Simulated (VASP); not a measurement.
# Ga2SbN (P3m1) in VASP: notebook, part 2 of 2

VASP 6.6.1. The steps go on from the part before.

## Step 3: Relaxation of shape and atoms at fixed volume, PBE (19.44 Å³/atom)

This run uses another cell than the first one, of 19.44 Å³/atom.

File INCAR:

```
PREC = Accurate ; ENCUT = 600
EDIFF = 1E-7 ; ISMEAR = -1
SIGMA = 0.15 ; LREAL = False
LASPH = True ; NELM = 120
ALGO = Normal ; ISIF = 4
LWAVE = False ; LCHARG = False
GGA = PE ; IBRION = 2
NSW = 80 ; EDIFFG = -0.001
GGA_COMPAT = False ; NELMIN = 4
```

File KPOINTS:

```
Automatic mesh
0
Gamma
  12 12 6
```

File POSCAR:

```
Ga2SbN
1.0
    3.6628914935      0.0000000000      0.0000000000
   -1.8314457467      3.1721570846      0.0000000000
    0.0000000000      0.0000000000      6.6907118716
Ga Sb N
2 1 1
Direct
    0.3333333333      0.6666666667      0.0822310816
    0.6666666667      0.3333333333      0.4386767517
    0.6666666667      0.3333333333      0.8566734484
    0.3333333333      0.6666666667      0.3724187184
```

Potentials or basis: VASP PAW PBE potentials, release 64 (Ga_d, Sb, N).

Command:

```bash
$ cat potpaw_PBE.64/Ga_d/POTCAR potpaw_PBE.64/Sb/POTCAR potpaw_PBE.64/N/POTCAR > POTCAR
$ mpirun -np 1 vasp_std > vasp.out
```

Run time: 38 min. Hardware: 1 thread of Oxide Virtual Turin-like, shared host; peak memory 0.35 GiB.

The run converged. Its results:

```
Free energy               : -17.5288 eV
Energy gained by relaxing : 0.6 meV/atom
Ionic steps               : 23
Pressure after relaxing   : 1.2 GPa
Band gap on the k mesh    : zero (bands 18 and 19 overlap by 2.04 eV)
```

The path:
```csv
step,energy change (eV),largest force (eV/Å),pressure (GPa),volume (Å³)
1,0.0000,0.1354,1.62,77.74
2,-0.0013,0.0843,1.43,77.74
3,-0.0014,0.0941,1.33,77.74
4,-0.0018,0.0256,1.26,77.74
5,-0.0018,0.0239,1.25,77.74
6,-0.0020,0.0123,1.24,77.74
7,-0.0022,0.0185,1.23,77.74
8,-0.0022,0.0223,1.23,77.74
9,-0.0022,0.0266,1.18,77.74
10,-0.0022,0.0130,1.19,77.74
11,-0.0022,0.0131,1.20,77.74
12,-0.0022,0.0052,1.18,77.74
13,-0.0022,0.0047,1.17,77.74
14,-0.0022,0.0060,1.16,77.74
15,-0.0022,0.0050,1.17,77.74
16,-0.0022,0.0040,1.18,77.74
17,-0.0022,0.0011,1.17,77.74
18,-0.0022,0.0015,1.18,77.74
19,-0.0022,0.0012,1.17,77.74
20,-0.0022,0.0017,1.17,77.74
21,-0.0022,0.0018,1.17,77.74
22,-0.0022,0.0019,1.17,77.74
23,-0.0022,0.0003,1.17,77.74
```

Final structure:
```
Ga Sb N
1.0
     3.64701    0.00000    0.00000
    -1.82350    3.15840    0.00000
     0.00000    0.00000    6.74912
Ga Sb N
2 1 1
Cartesian
  0.0000 2.1056 0.5637
  1.8235 1.0528 2.9672
  1.8235 1.0528 5.7621
  0.0000 2.1056 2.5179
```

Levels at points of the mesh, in eV from the Fermi level:
| k point | band 16 | band 17 | band 18 | band 19 | band 20 | band 21 |
| --- | --- | --- | --- | --- | --- | --- |
| (0.00, 0.00, 0.00) | -2.64 | -2.44 | 1.70 | 1.70 | 2.70 | 4.74 |
| (0.50, 0.00, 0.00) | -4.07 | -3.46 | -0.50 | 0.58 | 0.96 | 2.80 |
| (0.00, 0.00, 0.50) | -3.07 | -0.88 | 1.62 | 1.62 | 2.08 | 4.97 |
| (0.50, 0.00, 0.50) | -4.02 | -2.74 | -0.71 | -0.19 | 0.77 | 1.89 |

Caveat: spin-orbit coupling is left out, which moves the levels of the heavy elements.

## Step 4: Relaxation of cell and atoms, PBE

This run uses another cell than the first one, of 19.77 Å³/atom.

File INCAR:

```
SYSTEM = Ga2SbN
  PREC = Accurate
  ENCUT = 600
  EDIFF = 1E-7
  ISMEAR = 0
  SIGMA = 0.1
  LREAL = .FALSE.
  LASPH = .TRUE.
  NELM = 120
  ALGO = Normal
  ISIF = 3
  LWAVE = .FALSE.
  LCHARG = .FALSE.
  GGA = PE
  IBRION = 2
  NSW = 100
  EDIFFG = -0.005
  GGA_COMPAT = .FALSE.
  NELMIN = 4
```

File KPOINTS:

```
regular mesh
0
G
  12 12 6
  0 0 0
```

File POSCAR:

```
Ga2SbN
1.0
    3.7038600352      0.0000000000      0.0000000000
   -1.8519300176      3.2076368825      0.0000000000
    0.0000000000      0.0000000000      6.6549889529
Ga Sb N
2 1 1
Direct
    0.3333333333      0.6666666667      0.0797082473
    0.6666666667      0.3333333333      0.4393526272
    0.6666666667      0.3333333333      0.8576922202
    0.3333333333      0.6666666667      0.3732469054
```

Potentials or basis: VASP PAW PBE potentials, release 64 (Ga_d, Sb, N).

Command:

```bash
$ cat potpaw_PBE.64/Ga_d/POTCAR potpaw_PBE.64/Sb/POTCAR potpaw_PBE.64/N/POTCAR > POTCAR
$ mpirun -np 1 vasp_std > vasp.out
```

OUTCAR:

```text
SYSTEM = Ga2SbN
   PREC = Accurate
   ENCUT = 600
   EDIFF = 1E-7
   ISMEAR = 0
   LREAL = .FALSE.
   LASPH = .TRUE.
   NELM = 120
   ISIF = 3
   GGA = PE
   IBRION = 2
   NSW = 100
   EDIFFG = -0.005
   NELMIN = 4

 ion  position               nearest neighbor table
   1  0.333  0.667  0.080-   4 1.95   3 2.60   3 2.60   3 2.60
   2  0.667  0.333  0.439-   4 2.18   4 2.18   4 2.18   3 2.78
   3  0.667  0.333  0.858-   1 2.60   1 2.60   1 2.60   2 2.78
   4  0.333  0.667  0.373-   1 1.95   2 2.18   2 2.18   2 2.18

  LATTYP: Found a hexagonal cell.
 ALAT       =     3.7038600352
 C/A-ratio  =     1.7967711765

  Lattice vectors:

 A1 = (   3.7038600352,   0.0000000000,   0.0000000000)
 A2 = (  -1.8519300176,   3.2076368825,   0.0000000000)
 A3 = (   0.0000000000,   0.0000000000,   6.6549889529)

Analysis of symmetry for initial positions (statically):
=====================================================================
 Subroutine PRICEL returns:
 Original cell was already a primitive cell.

 Routine SETGRP: Setting up the symmetry group for a
[... 172 lines left out ...]
  free energy    TOTEN  =       -17.48724275 eV

  energy without entropy =      -17.47984015  energy(sigma->0) =      -17.48354145

------------------------ aborting loop because EDIFF is reached ----------------------------------------

  FORCE on cell =-STRESS in cart. coord.  units (eV):
  Direction    XX          YY          ZZ          XY          YZ          ZX
  --------------------------------------------------------------------------------------
  -------------------------------------------------------------------------------------
  Total        0.1610768      0.1610768      0.2396086      0.0000000     -0.0000000     -0.0000000
  in kB        3.2640476      3.2640476      4.8554093      0.0000000     -0.0000000     -0.0000000
  external PRESSURE =       3.7945015 kB  Pullay stress =       0.0000000 kB
[... 215 lines left out ...]
--------------------------------------- Ionic step        7  -------------------------------------------

 number of electron      36.0000024 magnetization

 Free energy of the ion-electron system (eV)
  ---------------------------------------------------
  ext. energy  EPLUGINS =         0.00000000
  ---------------------------------------------------
  free energy    TOTEN  =       -17.48798179 eV

  energy without entropy =      -17.48053959  energy(sigma->0) =      -17.48426069

 E-fermi :   5.9038     XC(G=0): -10.0341

 val. band max:        5.8934224007   @ k =  -0.0833   0.5000   0.3333
 cond. band min:       5.9065784968   @ k =   0.5000   0.0000   0.5000
 fundamental gap:      0.0131560962
 Fermi energy:         5.9038283851

 k-point     1 :       0.0000    0.0000    0.0000
  band No.  band energies     occupation
      1     -10.4320      2.00000
      2      -9.7024      2.00000
      3      -9.7024      2.00000
      4      -9.6642      2.00000
      5      -9.6518      2.00000
      6      -9.6518      2.00000
[... 589 lines left out ...]
     21       9.4014      0.00000
     22      10.7287      0.00000

 [... further k-points ...]
[... 5 lines left out ...]
  --------------------------------------------------------------------------------------
  -------------------------------------------------------------------------------------
  Total        0.0084709      0.0084709     -0.0032495      0.0000000      0.0000000     -0.0000000
  in kB        0.1705734      0.1705734     -0.0654336      0.0000000      0.0000000     -0.0000000
  external PRESSURE =       0.0919044 kB  Pullay stress =       0.0000000 kB
[... 19 lines left out ...]
  FREE ENERGIE OF THE ION-ELECTRON SYSTEM (eV)
  ---------------------------------------------------
  free  energy   TOTEN  =       -17.4879817936 eV

  energy  without entropy=      -17.4805395923  energy(sigma->0) =      -17.48426069

 reached required accuracy - stopping structural energy minimisation
```

OSZICAR:

```text
N       E                     dE             d eps       ncg     rms          rms(c)
DAV:   1     0.272460689577E+03    0.27246E+03   -0.19087E+04  4400   0.266E+03
DAV:   2     0.165834358328E+02   -0.25588E+03   -0.25035E+03  4914   0.521E+02
[... 56 lines left out ...]
   6 F= -.17487967E+02 E0= -.17484236E+02  d E =-.159823E-03
       N       E                     dE             d eps       ncg     rms          rms(c)
DAV:   1    -0.174879988935E+02   -0.31549E-04   -0.37947E-03  4694   0.455E-01    0.332E-02
DAV:   2    -0.174879915095E+02    0.73840E-05   -0.17893E-04  5376   0.155E-01    0.191E-02
DAV:   3    -0.174879820976E+02    0.94119E-05   -0.20335E-05  6658   0.691E-02    0.586E-03
DAV:   4    -0.174879817647E+02    0.33295E-06   -0.48252E-06  4754   0.198E-02    0.141E-03
DAV:   5    -0.174879817936E+02   -0.28913E-07   -0.68475E-07  5436   0.814E-03
   7 F= -.17487982E+02 E0= -.17484261E+02  d E =-.144981E-04
```

CONTCAR:

```text
Ga2SbN
   1.00000000000000
     3.7100855933850454   -0.0000000000000000    0.0000000000000000
    -1.8550427966925227    3.2130283740407601   -0.0000000000000000
     0.0000000000000000   -0.0000000000000000    6.6746445438453081
  Ga              Sb              N
     2     1     1
Direct
     0.3333333332999970    0.6666666667000030    0.0798948346257511
     0.6666666667000030    0.3333333332999970    0.4388878775531144
     0.6666666667000030    0.3333333332999970    0.8584738462644804
     0.3333333332999970    0.6666666667000030    0.3727434416566558

  0.00000000E+00  0.00000000E+00  0.00000000E+00
  0.00000000E+00  0.00000000E+00  0.00000000E+00
  0.00000000E+00  0.00000000E+00  0.00000000E+00
  0.00000000E+00  0.00000000E+00  0.00000000E+00
```

Wall time 15 min (1 thread of Oxide Virtual Turin-like, shared host); peak memory 0.35 GiB.

What came out:

| Item | Value |
| --- | --- |
| Free energy | -17.4880 eV |
| Relaxed volume | 19.89 Å³/atom |
| Relaxed cell | a = 3.710 Å, b = 3.710 Å, c = 6.675 Å, α = 90.00°, β = 90.00°, γ = 120.00° |
| Space group after relaxing (to 0.1 Å) | P3m1 (No. 156) |
| Energy gained by relaxing | 0.2 meV/atom |
| Ionic steps | 7 |
| Pressure after relaxing | 0.0 GPa |
| Largest force after relaxing | 0.004 eV/Å |
| Band gap on the k mesh | zero (bands 18 and 19 overlap by 1.63 eV) |

Forces in eV/Å, atoms in the order of the input:
```
Ga   0.000  0.000  0.004
Ga   0.000  0.000 -0.001
Sb   0.000  0.000 -0.003
N    0.000  0.000  0.000
```

Step by step:
```csv
step,energy change (eV),largest force (eV/Å),pressure (GPa),volume (Å³)
1,0.0000,0.0244,0.38,79.07
2,-0.0005,0.0456,-0.11,79.60
3,-0.0006,0.0409,-0.02,79.51
4,-0.0007,0.0227,-0.02,79.55
5,-0.0007,0.0140,-0.01,79.56
6,-0.0007,0.0151,-0.01,79.57
7,-0.0007,0.0037,0.01,79.57
```

Final structure:
```yaml
crystal:
  lattice:
    - [3.71009, 0.00000, 0.00000]
    - [-1.85504, 3.21303, 0.00000]
    - [0.00000, 0.00000, 6.67464]
  atoms:
    - { symbol: Ga, position: [0.33333, 0.66667, 0.07989] }
    - { symbol: Ga, position: [0.66667, 0.33333, 0.43889] }
    - { symbol: Sb, position: [0.66667, 0.33333, 0.85847] }
    - { symbol: N, position: [0.33333, 0.66667, 0.37274] }
```

Caveat: spin-orbit coupling is left out, which moves the levels of the heavy elements.

## Step 5: The runs side by side

```csv
task,cell,k mesh,smearing,gap on the mesh (eV),pressure (GPa)
single point,"a = 3.140, b = 3.140, c = 8.386 Å, angles 90.0, 90.0, 120.0°, 4 atoms, atomic positions A",18 × 18 × 6,fermi-dirac 0.15 eV,none,5.0
relaxation of shape and atoms at fixed volume,"relaxed from a = 3.663, b = 3.663, c = 6.691 Å, angles 90.0, 90.0, 120.0°, 4 atoms, atomic positions B",12 × 12 × 6,fermi-dirac 0.15 eV,none,1.2
relaxation of cell and atoms,"relaxed from a = 3.704, b = 3.704, c = 6.655 Å, angles 90.0, 90.0, 120.0°, 4 atoms, atomic positions C",12 × 12 × 6,gaussian 0.1 eV,none,0.0
```

Alike in all rows: level PBE; potentials or basis VASP PAW PBE potentials, release 64 (Ga_d, Sb, N); no spin polarisation; cutoff (eV) 600.

Caveats: spin-orbit coupling is left out, which moves the levels of the heavy elements; the cell stands under pressure (at least some runs).

Total energies depend on the potentials used, so only differences within one code and one set of settings carry meaning.

The gap in the log of VASP goes by the Fermi energy; the results here count the filled bands.